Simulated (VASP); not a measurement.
Write the native input for VASP 6.6.1 that does the following.

```yaml
Task: relaxation of cell and atoms
Functional: BLYP
Dispersion: D4
Potentials_or_basis: VASP PAW PBE potentials, release 64 (Zr_sv, C)
Cutoff: 600 eV
k_mesh: 10 × 10 × 10
Occupations: fermi-dirac, width 0.05 eV
Spin: no spin polarisation
Dipole_correction: no
Further_INCAR_settings: ALGO = Normal; EDIFF = 1e-07; IBRION = 2; EDIFFG = -0.01; NSW = 80; ISIF = 3
```

The structure of ZrC lies in POSCAR:

```
ZrC
1.0
    0.0000000000      2.3650000000      2.3650000000
    2.3650000000      0.0000000000      2.3650000000
    2.3650000000      2.3650000000      0.0000000000
Zr C
1 1
Direct
    0.5000000000      0.5000000000      0.5000000000
    0.0000000000      0.0000000000      0.0000000000
```

One way to write it, as run:

INCAR

```
SYSTEM = ZrC
  PREC = Accurate
  ENCUT = 600
  EDIFF = 1E-7
  ISMEAR = -1
  SIGMA = 0.05
  LREAL = .FALSE.
  LASPH = .TRUE.
  NELM = 120
  ALGO = Normal
  ISIF = 3
  LWAVE = .FALSE.
  LCHARG = .FALSE.
  GGA = B5
  ALDAX = 1.0
  AGGAX = 1.0
  AGGAC = 1.0
  ALDAC = 0.0
  IVDW = 13
  VDW_S6 = 1.0
  VDW_S8 = 2.34076671
  VDW_A1 = 0.44488865
  VDW_A2 = 4.0933009
  IBRION = 2
  NSW = 80
  EDIFFG = -0.01
  GGA_COMPAT = .FALSE.
  NELMIN = 4
```

KPOINTS

```
Automatic mesh
0
G
  10 10 10
  0 0 0
```

Potentials or basis: VASP PAW PBE potentials, release 64 (Zr_sv, C).

Launch:

```sh
$ cat potpaw_PBE.64/Zr_sv/POTCAR potpaw_PBE.64/C/POTCAR > POTCAR
$ mpirun -np 1 vasp_std > vasp.out
```

Results of the run:

```json
{
  "Relaxed volume": "13.13 Å³/atom",
  "Relaxed cell": "a = 3.336 Å, b = 3.336 Å, c = 3.336 Å, α = 60.00°, β = 60.00°, γ = 60.00°",
  "Space group after relaxing (to 0.1 Å)": "Fm-3m (No. 225)",
  "Energy gained by relaxing": "0.5 meV/atom",
  "Ionic steps": "3",
  "Pressure after relaxing": "0.0 GPa",
  "Band gap on the k mesh": "zero (bands 8 and 9 overlap by 1.22 eV)",
  "Dispersion energy per atom": "-0.459 eV"
}
```

Caveat: the PAW data sets were made with another functional, which shifts forces and pressure a little.

It took 89 s on 1 thread of Intel Xeon 8259CL, with other jobs on the host, peak memory 0.15 GiB.
